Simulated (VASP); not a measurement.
# Sn3TeS2 (P4mm) in VASP: single point with PBE

Aim: the single point of Sn3TeS2 with PBE.

All numbers are computed with VASP 6.6.1; they aren't measurements. Logs are shortened: lines on timing, memory, paths and dates and some standing lists are left out, and cuts for length are marked.

### 1 The cell of the first run

It takes space group P4mm (No. 99, tetragonal). Conventional cell: a = 5.381 Å, b = 5.381 Å, c = 6.588 Å, α = 90.00°, β = 90.00°, γ = 90.00°. Within 4.2 Å of Sn (site symmetry 4mm) lie 6 Sn at 3.17 to 3.82 Å and 4 S at 3.64 Å. Sn (site symmetry 4mm) has 4 S at 2.86 Å and 2 Sn at 3.17 to 3.42 Å and 4 Te at 3.83 Å within 3.9 Å. Within 3.6 Å of Sn (site symmetry 4mm) lie 1 Te at 2.69 Å and 4 S at 3.45 Å. Te (site symmetry 4mm) has 1 Sn at 2.69 Å and 4 S at 2.74 Å within 3.6 Å. Within 3.9 Å of S (site symmetry 2mm) lie 2 Te at 2.74 Å and 6 Sn at 2.86 to 3.64 Å and 4 S at 3.80 Å.

The cell was generated, and may not be a known phase.

### 2 Single point, PBE

INCAR reads:

```
  PREC = Accurate
  ENCUT = 500
  EDIFF = 1E-6
  ISMEAR = 0
  SIGMA = 0.15
  LREAL = F
  LASPH = T
  NELM = 120
  ALGO = Normal
  ISIF = 2
  LWAVE = F
  LCHARG = T
  GGA = PE
  LELF = T
  LVHAR = T
  NBANDS = 39
  GGA_COMPAT = F
```

KPOINTS reads:

```
regular mesh
0
Gamma
  2 2 2
```

POSCAR reads:

```
Sn3TeS2
1.0
    5.3810241759      0.0000000000      0.0000000000
    0.0000000000      5.3810241759      0.0000000000
    0.0000000000      0.0000000000      6.5881548711
Sn Te S
3 1 2
Direct
    0.0000000000      0.0000000000      0.5784528757
    0.0000000000      0.0000000000      0.0973533182
    0.5000000000      0.5000000000      0.6227438166
    0.5000000000      0.5000000000      1.0316996154
    0.5000000000      0.0000000000     -0.0489167430
    0.0000000000      0.5000000000     -0.0489167430
```

Potentials or basis: VASP PAW PBE potentials, release 64 (Sn_d, Te, S).

The run is started by

```sh
$ cat potpaw_PBE.64/Sn_d/POTCAR potpaw_PBE.64/Te/POTCAR potpaw_PBE.64/S/POTCAR > POTCAR
$ mpirun -np 1 vasp_std > vasp.out
```

OUTCAR:

```text
PREC = Accurate
   ENCUT = 500
   EDIFF = 1E-6
   ISMEAR = 0
   LREAL = F
   LASPH = T
   NELM = 120
   ISIF = 2
   GGA = PE

 ion  position               nearest neighbor table
   1  0.000  0.000  0.578-   2 3.17   2 3.42
   2  0.000  0.000  0.097-   5 2.86   6 2.86   6 2.86   5 2.86   1 3.17   1 3.42
   3  0.500  0.500  0.623-   4 2.69
   4  0.500  0.500  0.032-   3 2.69   5 2.74   6 2.74   5 2.74   6 2.74
   5  0.500  0.000  0.951-   4 2.74   4 2.74   2 2.86   2 2.86
   6  0.000  0.500  0.951-   4 2.74   4 2.74   2 2.86   2 2.86

  LATTYP: Found a simple tetragonal cell.
 ALAT       =     5.3810241759
 C/A-ratio  =     1.2243310299

  Lattice vectors:

 A1 = (   5.3810241759,   0.0000000000,   0.0000000000)
 A2 = (   0.0000000000,   5.3810241759,   0.0000000000)
 A3 = (   0.0000000000,   0.0000000000,   6.5881548711)

Analysis of symmetry for initial positions (statically):
=====================================================================
 Subroutine PRICEL returns:
 Original cell was already a primitive cell.

 Routine SETGRP: Setting up the symmetry group for a
 simple tetragonal supercell.

 Subroutine GETGRP returns: Found  8 space group operations
 (whereof  8 operations were pure point group operations)
 out of a pool of 16 trial point group operations.

The static configuration has the point symmetry C_4v.

Analysis of symmetry for dynamics (positions and initial velocities):
=====================================================================
 Subroutine PRICEL returns:
 Original cell was already a primitive cell.

 Routine SETGRP: Setting up the symmetry group for a
 simple tetragonal supercell.

 Subroutine GETGRP returns: Found  8 space group operations
 (whereof  8 operations were pure point group operations)
 out of a pool of 16 trial point group operations.

The dynamic configuration has the point symmetry C_4v.

 Subroutine INISYM returns: Found  8 space group operations
 (whereof  8 operations are pure point group operations),
 and found     1 'primitive' translations

----------------------------------------------------------------------------------------

                                     Primitive cell

  volume of cell :     190.7628

  direct lattice vectors                    reciprocal lattice vectors
     5.381024176  0.000000000  0.000000000     0.185838228  0.000000000  0.000000000
     0.000000000  5.381024176  0.000000000     0.000000000  0.185838228  0.000000000
     0.000000000  0.000000000  6.588154871     0.000000000  0.000000000  0.151787567

  length of vectors
     5.381024176  5.381024176  6.588154871     0.185838228  0.185838228  0.151787567

  position of ions in fractional coordinates (direct lattice)
     0.000000000  0.000000000  0.578452876
     0.000000000  0.000000000  0.097353318
     0.500000000  0.500000000  0.622743817
     0.500000000  0.500000000  0.031699615
     0.500000000  0.000000000  0.951083257
     0.000000000  0.500000000  0.951083257

  ion indices of the primitive-cell ions
   primitive index   ion index
                 1           1
                 2           2
                 3           3
                 4           4
                 5           5
                 6           6

----------------------------------------------------------------------------------------

 KPOINTS: regular mesh

Automatic generation of k-mesh.
 Grid dimensions read from file:
 generate k-points for:    2    2    2

 Generating k-lattice:

  Cartesian coordinates                     Fractional coordinates (reciprocal lattice)
     0.092919114  0.000000000  0.000000000     0.500000000  0.000000000  0.000000000
     0.000000000  0.092919114  0.000000000     0.000000000  0.500000000  0.000000000
     0.000000000  0.000000000  0.075893784     0.000000000  0.000000000  0.500000000

  Length of vectors
     0.092919114  0.092919114  0.075893784

  Shift w.r.t. Gamma in fractional coordinates (k-lattice)
     0.000000000  0.000000000  0.000000000

 Subroutine IBZKPT returns following result:
 ===========================================

 Found      6 irreducible k-points:

 Following reciprocal coordinates:
            Coordinates               Weight
  0.000000  0.000000  0.000000      1.000000
  0.500000  0.000000  0.000000      2.000000
  0.500000  0.500000  0.000000      1.000000
  0.000000  0.000000  0.500000      1.000000
  0.500000  0.000000  0.500000      2.000000
  0.500000  0.500000  0.500000      1.000000
   k-points           NKPTS =      6   k-points in BZ     NKDIM =      6   number of bands    NBANDS=     39
   number of dos      NEDOS =    301   number of ions     NIONS =      6
   total plane-waves  NPLWV =  76800
   dimension x,y,z NGX =    40 NGY =   40 NGZ =   48
   dimension x,y,z NGXF=    80 NGYF=   80 NGZF=   96
   ions per type =               3   1   2
   NGX,Y,Z   is equivalent  to a cutoff of  12.36, 12.36, 12.11 a.u.
   NGXF,Y,Z  is equivalent  to a cutoff of  24.72, 24.72, 24.22 a.u.
 SYSTEM =  unknown system
   PREC   = accura    normal or accurate (medium, high low for compatibility)
   ISTART =      0    job   : 0-new  1-cont  2-samecut
   ICHARG =      2    charge: 1-file 2-atom 10-const
   ISPIN  =      1    spin polarized calculation?
   LNONCOLLINEAR =      F non collinear calculations
   LSORBIT =      F    spin-orbit coupling
   LASPH  =      T    aspherical Exc in radial PAW
   ENCUT  =  500.0 eV  36.75 Ry    6.06 a.u.   9.81  9.81 12.01*2*pi/ulx,y,z
   NELM   =    120;   NELMIN=  2; NELMDL= -5     # of ELM steps
   EDIFF  = 0.1E-05   stopping-criterion for ELM
   LREAL  =      F    real-space projection
   EDIFFG = 0.1E-04   stopping-criterion for IOM
   NSW    =      0    number of steps for IOM
   IBRION =     -1    ionic relax: 0-MD 1-quasi-New 2-CG
   NFREE  =      0    steps in history (QN), initial steepest desc. (CG)
   ISIF   =      2    stress and relaxation
   ISYM   =      2    0-nonsym 1-usesym 2-fastsym
   POTIM  = 0.5000    time-step for ionic-motion
   TEBEG  =    0.0;   TEEND  =   0.0 temperature during run
   PSTRESS=    0.0 pullay stress
   NELECT =      60.0000    total number of electrons
   NUPDOWN=      -1.0000    fix difference up-down
   EMIN   =  10.00;   EMAX   =-10.00  energy-range for DOS
   EFERMI =   0.00;   METHOD = LEGACY
   ISMEAR =     0;   SIGMA  =   0.15  broadening in eV -4-tet -1-fermi 0-gaus
   EFERMI_NEDOS =   21; number of points for ismear=-14 and -15
   IALGO  =     38    algorithm
   IMIX   =      4    mixing-type and parameters
     AMIX     =   0.40;   BMIX     =  1.00
     AMIX_MAG =   1.60;   BMIX_MAG =  1.00
  volume/ion in A,a.u.               =      31.79       214.56
  Fermi-wavevector in a.u.,A,eV,Ry     =   1.113339  2.103905 16.864739  1.239523
  Thomas-Fermi vector in A             =   2.249923
   LORBIT       =      0    0 simple, 1 ext, 2 COOP (PROOUT), +10 PAW based schemes
   GGA     = PE    functional components
   LHFCALC =     F    Hartree Fock is set to
   AEXX    =    0.0000 exact exchange contribution
   IVDW    =     0    specifies the selected vdW correction
   LEPSILON=     F    determine dielectric tensor
   LRPA    =     F    only Hartree local field effects (RPA)
 non-spin polarized calculation
 Gauss-broadening in eV      SIGMA  =   0.15
  energy-cutoff  :      500.00
  volume of cell :      190.76
 maximum number of plane-waves:      4856
 NGX is ok and might be reduce to    40

 number of electron      60.0000040 magnetization

 Free energy of the ion-electron system (eV)
  ---------------------------------------------------
  ext. energy  EPLUGINS =         0.00000000
  ---------------------------------------------------
  free energy    TOTEN  =       -21.37181500 eV

  energy without entropy =      -21.33392784  energy(sigma->0) =      -21.35287142

 E-fermi :   4.9303     XC(G=0):  -8.8013

 val. band max:        4.7257457909   @ k =   0.5000   0.5000   0.0000
 cond. band min:       4.9836678933   @ k =   0.5000   0.5000   0.5000
 fundamental gap:      0.2579221024
 Fermi energy:         4.9302674693

 k-point     1 :       0.0000    0.0000    0.0000
  band No.  band energies     occupation
      1     -17.0869      2.00000
      2     -17.0232      2.00000
      3     -17.0232      2.00000
      4     -17.0042      2.00000
      5     -17.0017      2.00000
      6     -16.9939      2.00000
[... 31 lines left out ...]
     38       8.8454      0.00000
     39       8.9765      0.00000

 k-point     2 :       0.5000    0.0000    0.0000
  band No.  band energies     occupation
      1     -17.0863      2.00000
      2     -17.0238      2.00000
      3     -17.0232      2.00000
      4     -16.9991      2.00000
      5     -16.9991      2.00000
      6     -16.9920      2.00000
[... 31 lines left out ...]
     38       9.7722      0.00000
     39      10.4165      0.00000

 k-point     3 :       0.5000    0.5000    0.0000
  band No.  band energies     occupation
      1     -17.0867      2.00000
      2     -17.0239      2.00000
      3     -17.0239      2.00000
      4     -17.0005      2.00000
      5     -16.9973      2.00000
      6     -16.9899      2.00000
[... 31 lines left out ...]
     38       9.9730      0.00000
     39       9.9742      0.00000

 k-point     4 :       0.0000    0.0000    0.5000
  band No.  band energies     occupation
      1     -17.0354      2.00000
      2     -17.0116      2.00000
      3     -17.0116      2.00000
      4     -17.0036      2.00000
      5     -16.9986      2.00000
      6     -16.9971      2.00000
[... 31 lines left out ...]
     38       8.8497      0.00000
     39       9.1686      0.00000

 k-point     5 :       0.5000    0.0000    0.5000
  band No.  band energies     occupation
      1     -17.0347      2.00000
      2     -17.0117      2.00000
      3     -17.0116      2.00000
      4     -16.9983      2.00000
      5     -16.9963      2.00000
      6     -16.9948      2.00000
[... 31 lines left out ...]
     38       8.3366      0.00000
     39       8.7860      0.00000

 k-point     6 :       0.5000    0.5000    0.5000
  band No.  band energies     occupation
      1     -17.0355      2.00000
      2     -17.0118      2.00000
      3     -17.0118      2.00000
      4     -16.9998      2.00000
      5     -16.9956      2.00000
      6     -16.9917      2.00000
[... 31 lines left out ...]
     38       8.5523      0.00000
     39       8.5523      0.00000

------------------------ aborting loop because EDIFF is reached ----------------------------------------

  FORCE on cell =-STRESS in cart. coord.  units (eV):
  Direction    XX          YY          ZZ          XY          YZ          ZX
  --------------------------------------------------------------------------------------
  -------------------------------------------------------------------------------------
  Total       -0.0472485     -0.0472485      0.3979734      0.0000000      0.0000000      0.0000000
  in kB       -0.3968308     -0.3968308      3.3424962      0.0000000      0.0000000      0.0000000
  external PRESSURE =       0.8496116 kB  Pullay stress =       0.0000000 kB

 VOLUME and BASIS-vectors are now :
 -----------------------------------------------------------------------------
  energy-cutoff  :      500.00
  volume of cell :      190.76
      direct lattice vectors                 reciprocal lattice vectors
     5.381024176  0.000000000  0.000000000     0.185838228  0.000000000  0.000000000
     0.000000000  5.381024176  0.000000000     0.000000000  0.185838228  0.000000000
     0.000000000  0.000000000  6.588154871     0.000000000  0.000000000  0.151787567

 POSITION                                       TOTAL-FORCE (eV/Angst)
 -----------------------------------------------------------------------------------
      0.00000      0.00000      3.81094         0.000000      0.000000      0.058249
      0.00000      0.00000      0.64138         0.000000      0.000000     -0.027071
      2.69051      2.69051      4.10273         0.000000     -0.000000     -0.066094
      2.69051      2.69051      0.20884         0.000000      0.000000      0.083940
      2.69051      0.00000      6.26588         0.000000      0.000000     -0.024512
      0.00000      2.69051      6.26588         0.000000      0.000000     -0.024512
 -----------------------------------------------------------------------------------
    total drift:                               -0.000000      0.000000     -0.000471

  FREE ENERGIE OF THE ION-ELECTRON SYSTEM (eV)
  ---------------------------------------------------
  free  energy   TOTEN  =       -21.3718149999 eV

  energy  without entropy=      -21.3339278383  energy(sigma->0) =      -21.35287142
```

It took 65 s on 1 thread of Intel Xeon 8481C, shared host; peak memory 0.27 GiB.

Results:

```yaml
Free_energy: -21.3718 eV
Pressure: 0.1 GPa
Largest_force: 0.084 eV/Å
Band_gap_on_the_k_mesh: zero (bands 30 and 31 overlap by 0.98 eV)
```

Forces on the atoms (eV/Å):
```
Sn   0.000  0.000  0.058
Sn   0.000  0.000 -0.027
Sn   0.000  0.000 -0.066
Te   0.000  0.000  0.084
S    0.000  0.000 -0.025
S    0.000  0.000 -0.025
```

Levels at points of the mesh, in eV from the Fermi level:
| k point | band 28 | band 29 | band 30 | band 31 | band 32 | band 33 |
| --- | --- | --- | --- | --- | --- | --- |
| (0.00, 0.00, 0.00) | -1.95 | -0.62 | -0.62 | -0.39 | 2.08 | 2.08 |
| (0.50, 0.00, 0.00) | -1.60 | -1.10 | 0.59 | 0.59 | 0.65 | 0.68 |
| (0.50, 0.50, 0.00) | -1.85 | -1.80 | -0.68 | -0.20 | -0.20 | 1.09 |
| (0.00, 0.00, 0.50) | -1.08 | -1.08 | -0.72 | 0.56 | 2.13 | 2.43 |
| (0.50, 0.00, 0.50) | -1.26 | -0.56 | 0.08 | 0.31 | 0.94 | 1.00 |
| (0.50, 0.50, 0.50) | -1.22 | -1.22 | -0.52 | 0.05 | 0.05 | 0.92 |

Caveat: the k points lie up to 0.58 Å⁻¹ apart, too coarse for converged energies and pressures of a metal; spin-orbit coupling is left out, which moves the levels of the heavy elements.

The gap in the log of VASP goes by the Fermi energy; the results here count the filled bands.